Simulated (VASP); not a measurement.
# MgO (Fm-3m) in VASP: vibrations by perturbation theory with LDA

Aim: the vibrations by perturbation theory of MgO with LDA.

Everything below comes from runs of VASP 6.6.1. Logs are shortened: lines on timing, memory, paths and dates and some standing lists are left out, and cuts for length are marked.

### Step 1. The cell of the first run

It takes space group Fm-3m (No. 225, cubic). The conventional cell has a = 4.249 Å, b = 4.249 Å, c = 4.249 Å, α = 90.00°, β = 90.00°, γ = 90.00°. Mg (site symmetry m-3m) has 6 O at 2.12 Å within 2.8 Å. O (site symmetry m-3m) has 6 Mg at 2.12 Å within 2.8 Å.

### Step 2. Vibrations by perturbation theory, LDA

Input file INCAR:

```
PREC = Accurate
ENCUT = 600
EDIFF = 1E-8
ISMEAR = 0
SIGMA = 0.01
LREAL = F
LASPH = T
NELM = 120
ALGO = Normal
ISIF = 2
LWAVE = F
LCHARG = F
NBANDS = 11
IBRION = 8
NSW = 1
LEPSILON = T
GGA_COMPAT = F
```

Input file KPOINTS:

```
regular mesh
0
Gamma
  8 8 8
```

Input file POSCAR:

```
MgO
1.0
    0.0000000000      2.1245000000      2.1245000000
    2.1245000000      0.0000000000      2.1245000000
    2.1245000000      2.1245000000      0.0000000000
Mg O
1 1
Direct
    0.0000000000      0.0000000000      0.0000000000
    0.5000000000      0.5000000000      0.5000000000
```

Potentials or basis: VASP PAW LDA potentials, release 64 (Mg, O).

Run with:

```bash
> cat potpaw_LDA.64/Mg/POTCAR potpaw_LDA.64/O/POTCAR > POTCAR
> mpirun -np 1 vasp_std > vasp.out
```

OUTCAR:

```text
PREC = Accurate
   ENCUT = 600
   EDIFF = 1E-8
   ISMEAR = 0
   LREAL = F
   LASPH = T
   NELM = 120
   ISIF = 2
   IBRION = 8
   NSW = 1
   LEPSILON = T

 ion  position               nearest neighbor table
   1  0.000  0.000  0.000-   2 2.12   2 2.12   2 2.12   2 2.12   2 2.12   2 2.12
   2  0.500  0.500  0.500-   1 2.12   1 2.12   1 2.12   1 2.12   1 2.12   1 2.12

  LATTYP: Found a face centered cubic cell.
 ALAT       =     4.2490000000

  Lattice vectors:

 A1 = (   0.0000000000,   2.1245000000,   2.1245000000)
 A2 = (   2.1245000000,   0.0000000000,   2.1245000000)
 A3 = (   2.1245000000,   2.1245000000,   0.0000000000)

Analysis of symmetry for initial positions (statically):
=====================================================================
 Subroutine PRICEL returns:
 Original cell was already a primitive cell.

 Routine SETGRP: Setting up the symmetry group for a
 face centered cubic supercell.

 Subroutine GETGRP returns: Found 48 space group operations
 (whereof 48 operations were pure point group operations)
 out of a pool of 48 trial point group operations.

The static configuration has the point symmetry O_h .

Analysis of symmetry for dynamics (positions and initial velocities):
=====================================================================
 Subroutine PRICEL returns:
 Original cell was already a primitive cell.

 Routine SETGRP: Setting up the symmetry group for a
 face centered cubic supercell.

 Subroutine GETGRP returns: Found 48 space group operations
 (whereof 48 operations were pure point group operations)
 out of a pool of 48 trial point group operations.

The dynamic configuration has the point symmetry O_h .

 Subroutine INISYM returns: Found 48 space group operations
 (whereof 48 operations are pure point group operations),
 and found     1 'primitive' translations

----------------------------------------------------------------------------------------

                                     Primitive cell

  volume of cell :      19.1779

  direct lattice vectors                    reciprocal lattice vectors
     0.000000000  2.124500000  2.124500000    -0.235349494  0.235349494  0.235349494
     2.124500000  0.000000000  2.124500000     0.235349494 -0.235349494  0.235349494
     2.124500000  2.124500000  0.000000000     0.235349494  0.235349494 -0.235349494

  length of vectors
     3.004496713  3.004496713  3.004496713     0.407637281  0.407637281  0.407637281

  position of ions in fractional coordinates (direct lattice)
     0.000000000  0.000000000  0.000000000
     0.500000000  0.500000000  0.500000000

  ion indices of the primitive-cell ions
   primitive index   ion index
                 1           1
                 2           2

----------------------------------------------------------------------------------------

 KPOINTS: regular mesh

Automatic generation of k-mesh.
 Grid dimensions read from file:
 generate k-points for:    8    8    8

 Generating k-lattice:

  Cartesian coordinates                     Fractional coordinates (reciprocal lattice)
    -0.029418687  0.029418687  0.029418687     0.125000000  0.000000000  0.000000000
     0.029418687 -0.029418687  0.029418687     0.000000000  0.125000000  0.000000000
[... 485 lines left out ...]
  free energy    TOTEN  =        -0.12412696 eV

  energy without entropy =       -0.12412696

------------------------ aborting loop because EDIFF is reached ----------------------------------------

--------------------------------------- Ionic step        2  -------------------------------------------

------------------------ aborting loop because EDIFF is reached ----------------------------------------

--------------------------------------- Ionic step        3  -------------------------------------------

------------------------ aborting loop because EDIFF is reached ----------------------------------------

 PIEZOELECTRIC TENSOR FIELD DIRECTION 3  (e Angst)
 -----------------------------------------------------------------------------
    -0.00013  0.00000  0.00000           ( -0.00001  0.00000  0.00000)
     0.00000 -0.00013  0.00000           (  0.00000 -0.00001  0.00000)
     0.00000 -0.00000 -0.00021           (  0.00000  0.00000 -0.00001)

 PIEZOELECTRIC TENSOR FIELD DIRECTION 3  (C/m^2)
 -----------------------------------------------------------------------------
    -0.00011  0.00000  0.00000
     0.00000 -0.00011  0.00000
     0.00000 -0.00000 -0.00018

--------------------------------------- Ionic step        4  -------------------------------------------

------------------------ aborting loop because EDIFF is reached ----------------------------------------

[... ionic steps 5 to 6 ...]

--------------------------------------- Ionic step        7  -------------------------------------------

 Free energy of the ion-electron system (eV)
  ---------------------------------------------------
  ---------------------------------------------------
  free energy    TOTEN  =        -0.35301888 eV

  energy without entropy =       -0.35301888

------------------------ aborting loop because EDIFF is reached ----------------------------------------

 INTERNAL STRAIN TENSOR  FOR ION    2  DIRECTION 1   (eV/Angst):
 -----------------------------------------------------------------------------
    -0.00545  0.00000 -0.00000
    -0.00000  0.00716  0.00000
     0.00000  0.00000  0.00716

 MACROSCOPIC STATIC DIELECTRIC TENSOR (including local field effects in DFT)
 ------------------------------------------------------
           3.186605     0.000000    -0.000000
           0.000000     3.186605    -0.000000
           0.000000     0.000000     3.186605
 ------------------------------------------------------

 PIEZOELECTRIC TENSOR (including local field effects)  for field in x, y, z        (e  Angst)
          XX          YY          ZZ          XY          YZ          ZX
  --------------------------------------------------------------------------------
  x     0.00000     0.00000     0.00000     0.00000     0.00000     0.00000
  y     0.00000     0.00000     0.00000     0.00000     0.00000     0.00000
  z     0.00000     0.00000     0.00000     0.00000     0.00000     0.00000

 PIEZOELECTRIC TENSOR (including local field effects)  for field in x, y, z        (C/m^2)
          XX          YY          ZZ          XY          YZ          ZX
  --------------------------------------------------------------------------------
  x     0.00000     0.00000     0.00000     0.00000     0.00000     0.00000
  y     0.00000     0.00000     0.00000     0.00000     0.00000     0.00000
  z     0.00000     0.00000     0.00000     0.00000     0.00000     0.00000

 BORN EFFECTIVE CHARGES (including local field effects) (in |e|, cummulative output)
 ---------------------------------------------------------------------------------
 ion    1
    1     1.97982    -0.00000     0.00000
    2     0.00000     1.97982    -0.00000
    3     0.00000     0.00000     1.97982
 ion    2
    1    -1.97982     0.00000    -0.00000
    2    -0.00000    -1.97982     0.00000
    3     0.00000     0.00000    -1.97982

 INTERNAL STRAIN TENSOR FOR ION    2 for displacements in x,y,z  (eV/Angst):
          X           Y           Z          XY          YZ          ZX
  --------------------------------------------------------------------------------
  x     0.00000     0.00000     0.00000     0.00000     0.00000     0.00000
  y     0.00000     0.00000     0.00000     0.00000     0.00000     0.00000
  z     0.00000     0.00000     0.00000     0.00000     0.00000     0.00000

 SECOND DERIVATIVES (NOT SYMMETRIZED)
 ------------------------------------
               1X          1Y          1Z          2X          2Y          2Z
  1X    -4.409958    0.000000    0.000000    4.409958    0.000000    0.000000
  1Y     0.000000   -4.409958    0.000000    0.000000    4.409958    0.000000
  1Z     0.000000    0.000000   -4.409958    0.000000    0.000000    4.409958
  2X     4.435487    0.000000    0.000000   -4.435487    0.000000    0.000000
  2Y     0.000000    4.435487    0.000000    0.000000   -4.435487    0.000000
  2Z     0.000000    0.000000    4.435487    0.000000    0.000000   -4.435487

 Eigenvectors and eigenvalues of the dynamical matrix
 ----------------------------------------------------

   1 f  =   10.587581 THz    66.523735 2PiTHz  353.163694 cm-1    43.786698 meV
             X         Y         Z           dx          dy          dz
      0.000000  0.000000  0.000000     0.000000    0.628961   -0.000000
      2.124500  2.124500  2.124500     0.000000   -0.777436    0.000000
[... 21 lines left out ...]
   6 f/i=    0.014941 THz     0.093879 2PiTHz    0.498389 cm-1     0.061792 meV
             X         Y         Z           dx          dy          dz
      0.000000  0.000000  0.000000    -0.110236    0.287532   -0.713849
      2.124500  2.124500  2.124500    -0.089184    0.232619   -0.577518

--------------------------------------------------------------------------------------------------------

 MACROSCOPIC STATIC DIELECTRIC TENSOR IONIC CONTRIBUTION
 ------------------------------------------------------
           8.362262    -0.000000    -0.000000
          -0.000000     8.362262     0.000000
          -0.000000     0.000000     8.362262
 ------------------------------------------------------

 ELASTIC MODULI CONTR FROM IONIC RELAXATION (kBar)
 Direction    XX          YY          ZZ          XY          YZ          ZX
 --------------------------------------------------------------------------------
 XX           0.0000      0.0000      0.0000      0.0000      0.0000      0.0000
 YY           0.0000      0.0000      0.0000      0.0000      0.0000      0.0000
 ZZ           0.0000      0.0000      0.0000      0.0000      0.0000      0.0000
 XY           0.0000      0.0000      0.0000      0.0000      0.0000      0.0000
 YZ           0.0000      0.0000      0.0000      0.0000      0.0000      0.0000
 ZX           0.0000      0.0000      0.0000      0.0000      0.0000      0.0000
 --------------------------------------------------------------------------------

 PIEZOELECTRIC TENSOR IONIC CONTR  for field in x, y, z        (C/m^2)
          XX          YY          ZZ          XY          YZ          ZX
  --------------------------------------------------------------------------------
  x     0.00000     0.00000     0.00000     0.00000     0.00000     0.00000
  y     0.00000     0.00000     0.00000     0.00000     0.00000     0.00000
  z     0.00000     0.00000     0.00000     0.00000     0.00000     0.00000
```

Wall time 66 s (1 thread of Intel Xeon 8481C, shared host); peak memory 0.17 GiB.

What came out:

| Property | Result |
| --- | --- |
| Electronic dielectric tensor (diagonal) | 3.19 |
| Born charges (mean of the diagonal) | Mg +1.98; O -1.98 e |
| Highest phonon frequency at Γ, LO-TO splitting left out | 353 cm⁻¹ |

Phonon frequencies in cm⁻¹ (negative: imaginary):
```csv
q point,frequencies
"(0.000, 0.000, 0.000)",0 0 0 353 353 353
```

Electronic dielectric tensor:
```
3.19 0.00 0.00
0.00 3.19 0.00
0.00 0.00 3.19
```

Born effective charge tensors (e):
atom 1, Mg
```
1.98 0.00 0.00
0.00 1.98 0.00
0.00 0.00 1.98
```
atom 2, O
```
-1.98  0.00  0.00
 0.00 -1.98  0.00
 0.00  0.00 -1.98
```

Caveat: the cell stands under pressure or tension, which shifts response properties.
